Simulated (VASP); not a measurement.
BaTe:

```xyz
8
Lattice="4.9951 0.0000 0.0000 -2.4975 4.3259 0.0000 0.0000 0.0000 16.3138" Properties=species:S:1:pos:R:3 pbc="T T T"
Ba    0.0000    0.0000    0.0000
Ba    0.0000    2.8839    4.0784
Ba    0.0000    0.0000    8.1569
Ba    2.4975    1.4420   12.2353
Te    2.4975    1.4420    2.0392
Te    2.4975    1.4420    6.1177
Te    0.0000    2.8839   10.1961
Te    0.0000    2.8839   14.2745
```

- Program: VASP 6.6.1
- Task: relaxation of cell and atoms
- Functional: PBE
- Potentials or basis: VASP PAW PBE potentials, release 64 (Ba_sv, Te)
- Cutoff: 600 eV
- k mesh: 6 × 6 × 3
- Occupations: gaussian, width 0.02 eV
- Spin: no spin polarisation

At the start: pressure 0.3 GPa; volume 44.06 Å³/atom.

**Question.** Where does the relaxation end?

**Answer.** Over 8 steps the energy falls by 7.2 meV/atom and the volume is 44.46 Å³/atom (+0.9 %); space group P6_3/mmc (No. 194, to 0.1 Å) before and after.

The path:
| step | energy change (eV) | largest force (eV/Å) | pressure (GPa) | volume (Å³) |
| --- | --- | --- | --- | --- |
| 1 | 0.0000 | 0.1989 | 0.33 | 352.51 |
| 2 | -0.0394 | 0.1196 | -0.07 | 357.07 |
| 3 | -0.0487 | 0.0585 | -0.38 | 360.89 |
| 4 | -0.0575 | 0.0137 | -0.03 | 356.07 |
| 5 | -0.0575 | 0.0130 | -0.03 | 355.99 |
| 6 | -0.0577 | 0.0125 | 0.00 | 355.68 |
| 7 | -0.0577 | 0.0123 | 0.01 | 355.52 |
| 8 | -0.0577 | 0.0085 | 0.00 | 355.69 |

Final structure:
```yaml
crystal:
  lattice:
    - [4.94035, 0.00000, 0.00000]
    - [-2.47017, 4.27847, 0.00000]
    - [0.00000, 0.00000, 16.82761]
  atoms:
    - { symbol: Ba, position: [0.00000, 0.00000, 0.00000] }
    - { symbol: Ba, position: [0.33333, 0.66667, 0.25000] }
    - { symbol: Ba, position: [0.00000, 0.00000, 0.50000] }
    - { symbol: Ba, position: [0.66667, 0.33333, 0.75000] }
    - { symbol: Te, position: [0.66667, 0.33333, 0.12342] }
    - { symbol: Te, position: [0.66667, 0.33333, 0.37658] }
    - { symbol: Te, position: [0.33333, 0.66667, 0.62342] }
    - { symbol: Te, position: [0.33333, 0.66667, 0.87658] }
```

Time and hardware: the PBE cell relaxation behind this (8 atoms in its input) needed 20 min of wall time on 2 MPI ranks of Intel Xeon Platinum 8259CL (Skylake/Cascade Lake). Command: `mpirun -np 2 vasp_std > vasp.out`. The host was shared, so the time is rough.
